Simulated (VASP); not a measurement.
# SiGe (P6_3/mmc) in VASP: further runs

SiGe is run at these levels: PBE, r2SCAN; tasks: single point.

Program: VASP 6.6.1. These are calculated values, not measurements. Logs are shortened: lines on timing, memory, paths and dates and some standing lists are left out, and cuts for length are marked.

## 1. The cell of the first run

The structure is hexagonal, space group P6_3/mmc (No. 194). The conventional cell has a = 4.235 Å, b = 4.235 Å, c = 5.517 Å, α = 90.00°, β = 90.00°, γ = 120.00°. Ge (site symmetry -6m2) has 5 Si at 2.44 to 2.76 Å within 3.2 Å. Si (site symmetry -6m2) has 5 Ge at 2.44 to 2.76 Å within 3.2 Å.

## 2. Single point, PBE

Contents of INCAR:

```
PREC = Accurate ; ENCUT = 520
EDIFF = 1E-7 ; ISMEAR = -1
SIGMA = 0.02 ; LREAL = F
LASPH = T ; NELM = 60
ALGO = Normal ; ISIF = 2
LWAVE = F ; LCHARG = F
GGA = PE ; NBANDS = 26
```

Contents of KPOINTS:

```
Automatic mesh
0
Gamma
  6 6 6
```

Contents of POSCAR:

```
SiGe
1.0
    4.2345536843      0.0000000000      0.0000000000
   -2.1172768422      3.6672310643      0.0000000000
    0.0000000000      0.0000000000      5.5173192582
Ge Si
2 2
Direct
    0.3333333333      0.6666666667      0.2500000000
    0.6666666667      0.3333333333      0.7500000000
    0.6666666667      0.3333333333      0.2500000000
    0.3333333333      0.6666666667      0.7500000000
```

Potentials or basis: VASP PAW PBE potentials, release 64 (Ge_d, Si).

Launch:

```bash
$ cat potpaw_PBE.64/Ge_d/POTCAR potpaw_PBE.64/Si/POTCAR > POTCAR
$ mpirun -np 1 vasp_std > vasp.out
```

OUTCAR:

```text
PREC = Accurate
   ENCUT = 520
   EDIFF = 1E-7
   ISMEAR = -1
   LREAL = F
   LASPH = T
   NELM = 60
   ISIF = 2
   GGA = PE

 ion  position               nearest neighbor table
   1  0.333  0.667  0.250-   3 2.44   3 2.44   3 2.44   4 2.76   4 2.76
   2  0.667  0.333  0.750-   4 2.44   4 2.44   4 2.44   3 2.76   3 2.76
   3  0.667  0.333  0.250-   1 2.44   1 2.44   1 2.44   2 2.76   2 2.76
   4  0.333  0.667  0.750-   2 2.44   2 2.44   2 2.44   1 2.76   1 2.76

  LATTYP: Found a hexagonal cell.
 ALAT       =     4.2345536843
 C/A-ratio  =     1.3029281642

  Lattice vectors:

 A1 = (   4.2345536843,   0.0000000000,   0.0000000000)
 A2 = (  -2.1172768422,   3.6672310643,   0.0000000000)
 A3 = (   0.0000000000,   0.0000000000,   5.5173192582)

Analysis of symmetry for initial positions (statically):
=====================================================================
 Subroutine PRICEL returns:
 Original cell was already a primitive cell.

 Routine SETGRP: Setting up the symmetry group for a
 hexagonal supercell.

 Subroutine GETGRP returns: Found 24 space group operations
 (whereof 12 operations were pure point group operations)
 out of a pool of 24 trial point group operations.

The static configuration has the point symmetry D_3d.
 The point group associated with its full space group is D_6h.

Analysis of symmetry for dynamics (positions and initial velocities):
=====================================================================
 Subroutine PRICEL returns:
 Original cell was already a primitive cell.

 Routine SETGRP: Setting up the symmetry group for a
 hexagonal supercell.

 Subroutine GETGRP returns: Found 24 space group operations
 (whereof 12 operations were pure point group operations)
 out of a pool of 24 trial point group operations.

The dynamic configuration has the point symmetry D_3d.
 The point group associated with its full space group is D_6h.

 Subroutine INISYM returns: Found 24 space group operations
 (whereof 12 operations are pure point group operations),
 and found     1 'primitive' translations

----------------------------------------------------------------------------------------

                                     Primitive cell

  volume of cell :      85.6789

  direct lattice vectors                    reciprocal lattice vectors
     4.234553684  0.000000000  0.000000000     0.236152396  0.136342650  0.000000000
[... 90 lines left out ...]
   EDIFF  = 0.1E-06   stopping-criterion for ELM
   LREAL  =      F    real-space projection
   EDIFFG = 0.1E-05   stopping-criterion for IOM
   NSW    =      0    number of steps for IOM
   IBRION =     -1    ionic relax: 0-MD 1-quasi-New 2-CG
   NFREE  =      0    steps in history (QN), initial steepest desc. (CG)
   ISIF   =      2    stress and relaxation
   ISYM   =      2    0-nonsym 1-usesym 2-fastsym
   POTIM  = 0.5000    time-step for ionic-motion
   TEBEG  =    0.0;   TEEND  =   0.0 temperature during run
   PSTRESS=    0.0 pullay stress
   NELECT =      36.0000    total number of electrons
   NUPDOWN=      -1.0000    fix difference up-down
   EMIN   =  10.00;   EMAX   =-10.00  energy-range for DOS
   EFERMI =   0.00;   METHOD = LEGACY
   ISMEAR =    -1;   SIGMA  =   0.02  broadening in eV -4-tet -1-fermi 0-gaus
   EFERMI_NEDOS =   21; number of points for ismear=-14 and -15
   IALGO  =     38    algorithm
   IMIX   =      4    mixing-type and parameters
     AMIX     =   0.40;   BMIX     =  1.00
     AMIX_MAG =   1.60;   BMIX_MAG =  1.00
  volume/ion in A,a.u.               =      21.42       144.55
  Fermi-wavevector in a.u.,A,eV,Ry     =   1.226171  2.317127 20.456291  1.503495
  Thomas-Fermi vector in A             =   2.361182
   LORBIT       =      0    0 simple, 1 ext, 2 COOP (PROOUT), +10 PAW based schemes
   GGA     = PE    functional components
   LHFCALC =     F    Hartree Fock is set to
   AEXX    =    0.0000 exact exchange contribution
   IVDW    =     0    specifies the selected vdW correction
   LEPSILON=     F    determine dielectric tensor
   LRPA    =     F    only Hartree local field effects (RPA)
 non-spin polarized calculation
  energy-cutoff  :      520.00
  volume of cell :       85.68
 maximum number of plane-waves:      2340
 NGX is ok and might be reduce to    32
   NGX = 15   NGY = 15   NGZ = 21

 number of electron      36.0000001 magnetization

 Free energy of the ion-electron system (eV)
  ---------------------------------------------------
  ext. energy  EPLUGINS =         0.00000000
  ---------------------------------------------------
  free energy    TOTEN  =       -18.36903636 eV

  energy without entropy =      -18.36573289  energy(sigma->0) =      -18.36738463

 E-fermi :   5.4044     XC(G=0):  -9.7495

 val. band max:        5.4017485762   @ k =   0.3333   0.1667   0.3333
 cond. band min:       5.4869219552   @ k =   0.3333   0.0000   0.5000
 fundamental gap:      0.0851733790
 Fermi energy:         5.4043870858

 k-point     1 :       0.0000    0.0000    0.0000
  band No.  band energies     occupation
      1     -19.1387      2.00000
      2     -19.1278      2.00000
      3     -19.1071      2.00000
      4     -19.1071      2.00000
      5     -19.1043      2.00000
      6     -19.1043      2.00000
[... 685 lines left out ...]
     25      11.0356      0.00000
     26      11.0356      0.00000

 [... further k-points ...]

------------------------ aborting loop because EDIFF is reached ----------------------------------------

  FORCE on cell =-STRESS in cart. coord.  units (eV):
  Direction    XX          YY          ZZ          XY          YZ          ZX
  --------------------------------------------------------------------------------------
  -------------------------------------------------------------------------------------
  Total       -0.0204206     -0.0204206      0.0242324      0.0000000      0.0000000      0.0000000
  in kB       -0.3818611     -0.3818611      0.4531412      0.0000000      0.0000000      0.0000000
  external PRESSURE =      -0.1035270 kB  Pullay stress =       0.0000000 kB

 VOLUME and BASIS-vectors are now :
 -----------------------------------------------------------------------------
  energy-cutoff  :      520.00
  volume of cell :       85.68
      direct lattice vectors                 reciprocal lattice vectors
     4.234553684  0.000000000  0.000000000     0.236152396  0.136342650  0.000000000
    -2.117276842  3.667231064  0.000000000     0.000000000  0.272685299  0.000000000
     0.000000000  0.000000000  5.517319258     0.000000000  0.000000000  0.181247442

 POSITION                                       TOTAL-FORCE (eV/Angst)
 -----------------------------------------------------------------------------------
     -0.00000      2.44482      1.37933        -0.000000     -0.000000      0.000000
      2.11728      1.22241      4.13799         0.000000      0.000000      0.000000
      2.11728      1.22241      1.37933         0.000000     -0.000000      0.000000
     -0.00000      2.44482      4.13799        -0.000000      0.000000      0.000000
 -----------------------------------------------------------------------------------
    total drift:                               -0.000000      0.000000     -0.000000

  FREE ENERGIE OF THE ION-ELECTRON SYSTEM (eV)
  ---------------------------------------------------
  free  energy   TOTEN  =       -18.3690363634 eV

  energy  without entropy=      -18.3657328907  energy(sigma->0) =      -18.36738463
```

OSZICAR:

```text
N       E                     dE             d eps       ncg     rms          rms(c)
DAV:   1     0.266080220981E+03    0.26608E+03   -0.17845E+04  1722   0.289E+03
DAV:   2     0.241688270596E+02   -0.24191E+03   -0.23358E+03  1480   0.646E+02
DAV:   3    -0.167982128206E+02   -0.40967E+02   -0.40301E+02  1752   0.152E+02
DAV:   4    -0.184729878141E+02   -0.16748E+01   -0.16721E+01  1780   0.341E+01
DAV:   5    -0.185089467852E+02   -0.35959E-01   -0.35951E-01  1780   0.559E+00    0.458E+00
DAV:   6    -0.184177313406E+02    0.91215E-01   -0.51846E-02  1974   0.208E+00    0.269E+00
DAV:   7    -0.183669697617E+02    0.50762E-01   -0.70820E-02  1636   0.200E+00    0.173E-01
DAV:   8    -0.183684146234E+02   -0.14449E-02   -0.84344E-03  1812   0.103E+00    0.989E-02
DAV:   9    -0.183689571481E+02   -0.54252E-03   -0.65486E-04  1612   0.177E-01    0.324E-02
DAV:  10    -0.183690290736E+02   -0.71926E-04   -0.10353E-04  1912   0.680E-02    0.116E-02
DAV:  11    -0.183690353317E+02   -0.62581E-05   -0.11696E-05  1832   0.407E-02    0.326E-03
DAV:  12    -0.183690363937E+02   -0.10620E-05   -0.19441E-06  1670   0.132E-02    0.115E-03
DAV:  13    -0.183690363634E+02    0.30270E-07   -0.16890E-07  1338   0.420E-03
   1 F= -.18369036E+02 E0= -.18367385E+02  d E =-.330347E-02
```

Run time: 27 s. Hardware: 1 thread of Intel Xeon 6975P-C (Granite Rapids), shared host; peak memory 0.22 GiB.

What came out:

```
Free energy            : -18.3690 eV
Pressure               : 0.0 GPa
Band gap on the k mesh : zero (bands 18 and 19 overlap by 2.36 eV)
```

Stress tensor (GPa, compression positive):
```
-0.04  0.00  0.00
 0.00 -0.04  0.00
 0.00  0.00  0.05
```

Levels at points of the mesh, in eV from the Fermi level:
| k point | band 15 | band 16 | band 17 | band 18 | band 19 | band 20 | band 21 | band 22 |
| --- | --- | --- | --- | --- | --- | --- | --- | --- |
| (0.00, 0.00, 0.00) | -2.73 | -2.73 | -0.32 | -0.32 | 1.05 | 1.08 | 1.49 | 1.49 |
| (0.50, 0.00, 0.00) | -4.04 | -3.94 | -2.39 | -1.41 | -1.29 | 2.33 | 4.62 | 5.13 |
| (0.00, 0.00, 0.50) | -1.78 | -1.78 | -1.78 | -1.78 | -1.04 | -1.04 | 2.51 | 2.51 |
| (0.50, 0.00, 0.50) | -2.96 | -2.96 | -0.33 | -0.33 | 0.47 | 0.47 | 2.33 | 2.33 |

## 3. Single point, r2SCAN

This run uses another cell than the first one, of 20.90 Å³/atom.

Contents of POSCAR:

```
SiGe
1.0
    4.1812584893      0.0000000000      0.0000000000
   -2.0906292447      3.6210760715      0.0000000000
    0.0000000000      0.0000000000      5.5207042623
Ge Si
2 2
Direct
    0.3333333333      0.6666666667      0.2500000000
    0.6666666667      0.3333333333      0.7500000000
    0.6666666667      0.3333333333      0.2500000000
    0.3333333333      0.6666666667      0.7500000000
```

Contents of INCAR.step1:

```
SYSTEM = SiGe
  ALGO = Normal
  EDIFF = 1E-4
  ENCUT = 520
  GGA = PE
  ISMEAR = -1
  LASPH = .True.
  LCHARG = .False.
  LREAL = .False.
  LWAVE = .True.
  NBANDS = 26
  NELM = 80
  PREC = Accurate
  SIGMA = 0.02
```

Contents of INCAR.step2:

```
SYSTEM = SiGe
  ALGO = Normal
  EDIFF = 1E-7
  ENCUT = 520
  ISIF = 2
  ISMEAR = -1
  ISTART = 1
  LASPH = .True.
  LCHARG = .False.
  LMIXTAU = .True.
  LREAL = .False.
  LWAVE = .False.
  METAGGA = R2SCAN
  NBANDS = 26
  NELM = 80
  PREC = Accurate
  SIGMA = 0.02
```

Contents of KPOINTS:

```
k-points
0
Gamma
  6 6 4
  0 0 0
```

Potentials or basis: VASP PAW PBE potentials, release 64 (Ge_d, Si).

Launch:

```bash
$ cat potpaw_PBE.64/Ge_d/POTCAR potpaw_PBE.64/Si/POTCAR > POTCAR
$ cp INCAR.step1 INCAR
$ mpirun -np 1 vasp_std > vasp.out
$ cp INCAR.step2 INCAR
$ mpirun -np 1 vasp_std > vasp.out
```

OUTCAR:

```text
SYSTEM = SiGe
   EDIFF = 1E-7
   ENCUT = 520
   ISIF = 2
   ISMEAR = -1
   ISTART = 1
   LASPH = .True.
   LREAL = .False.
   METAGGA = R2SCAN
   NELM = 80
   PREC = Accurate

 ion  position               nearest neighbor table
   1  0.333  0.667  0.250-   3 2.41   3 2.41   3 2.41   4 2.76   4 2.76
   2  0.667  0.333  0.750-   4 2.41   4 2.41   4 2.41   3 2.76   3 2.76
   3  0.667  0.333  0.250-   1 2.41   1 2.41   1 2.41   2 2.76   2 2.76
   4  0.333  0.667  0.750-   2 2.41   2 2.41   2 2.41   1 2.76   1 2.76

  LATTYP: Found a hexagonal cell.
 ALAT       =     4.1812584893
 C/A-ratio  =     1.3203451249

  Lattice vectors:

 A1 = (   4.1812584893,   0.0000000000,   0.0000000000)
 A2 = (  -2.0906292447,   3.6210760715,   0.0000000000)
 A3 = (   0.0000000000,   0.0000000000,   5.5207042623)

Analysis of symmetry for initial positions (statically):
=====================================================================
 Subroutine PRICEL returns:
 Original cell was already a primitive cell.

 Routine SETGRP: Setting up the symmetry group for a
 hexagonal supercell.

 Subroutine GETGRP returns: Found 24 space group operations
 (whereof 12 operations were pure point group operations)
[... 169 lines left out ...]
 cond. band min:       5.7262685985   @ k =   0.3333  -0.0000   0.5000
 fundamental gap:      0.1359887728
 Fermi energy:         5.6119198721

 k-point     1 :       0.0000    0.0000    0.0000
  band No.  band energies     occupation
      1     -19.7025      2.00000
      2     -19.6892      2.00000
      3     -19.6666      2.00000
      4     -19.6666      2.00000
      5     -19.6664      2.00000
      6     -19.6664      2.00000
[... 598 lines left out ...]
     25      11.2271      0.00000
     26      11.2271      0.00000

------------------------ aborting loop because EDIFF is reached ----------------------------------------

  FORCE on cell =-STRESS in cart. coord.  units (eV):
  Direction    XX          YY          ZZ          XY          YZ          ZX
  --------------------------------------------------------------------------------------
  -------------------------------------------------------------------------------------
  Total       -0.0199501     -0.0199501     -0.0287423      0.0000000      0.0000000      0.0000000
  in kB       -0.3823990     -0.3823990     -0.5509265      0.0000000      0.0000000      0.0000000
  external PRESSURE =      -0.4385748 kB  Pullay stress =       0.0000000 kB

 VOLUME and BASIS-vectors are now :
 -----------------------------------------------------------------------------
  energy-cutoff  :      520.00
  volume of cell :       83.59
      direct lattice vectors                 reciprocal lattice vectors
     4.181258489  0.000000000  0.000000000     0.239162444  0.138080502  0.000000000
    -2.090629245  3.621076072  0.000000000     0.000000000  0.276161003  0.000000000
     0.000000000  0.000000000  5.520704262     0.000000000  0.000000000  0.181136310

 POSITION                                       TOTAL-FORCE (eV/Angst)
 -----------------------------------------------------------------------------------
     -0.00000      2.41405      1.38018         0.000000     -0.000000     -0.000000
      2.09063      1.20703      4.14053        -0.000000      0.000000     -0.000000
      2.09063      1.20703      1.38018        -0.000000      0.000000      0.000000
     -0.00000      2.41405      4.14053         0.000000     -0.000000      0.000000
 -----------------------------------------------------------------------------------
    total drift:                               -0.000000     -0.000000     -0.000000

  FREE ENERGIE OF THE ION-ELECTRON SYSTEM (eV)
  ---------------------------------------------------
  free  energy   TOTEN  =       -43.4190756195 eV

  energy  without entropy=      -43.4171103838  energy(sigma->0) =      -43.41809300
```

OUTCAR.step1:

```text
SYSTEM = SiGe
   EDIFF = 1E-4
   ENCUT = 520
   GGA = PE
   ISMEAR = -1
   LASPH = .True.
   LREAL = .False.
   NELM = 80
[... 832 lines left out ...]
      2.09063      1.20703      4.14053        -0.000000     -0.000000      0.000000
      2.09063      1.20703      1.38018         0.000000     -0.000000      0.000000
     -0.00000      2.41405      4.14053        -0.000000      0.000000      0.000000
 -----------------------------------------------------------------------------------
    total drift:                               -0.000000     -0.000000     -0.000000

  FREE ENERGIE OF THE ION-ELECTRON SYSTEM (eV)
  ---------------------------------------------------
  free  energy   TOTEN  =       -18.3150666207 eV

  energy  without entropy=      -18.3127622808  energy(sigma->0) =      -18.31391445
```

It took 65 s on 1 thread of Intel Xeon 6975P-C (Granite Rapids), shared host; peak memory 0.22 GiB.

Results:

```yaml
Free_energy: -43.4191 eV
Pressure: 0.0 GPa
Band_gap_on_the_k_mesh: zero (bands 18 and 19 overlap by 2.26 eV)
```

Caveat: the PAW data sets were made with another functional, which shifts forces and pressure a little.

The gap in the log of VASP goes by the Fermi energy; the results here count the filled bands.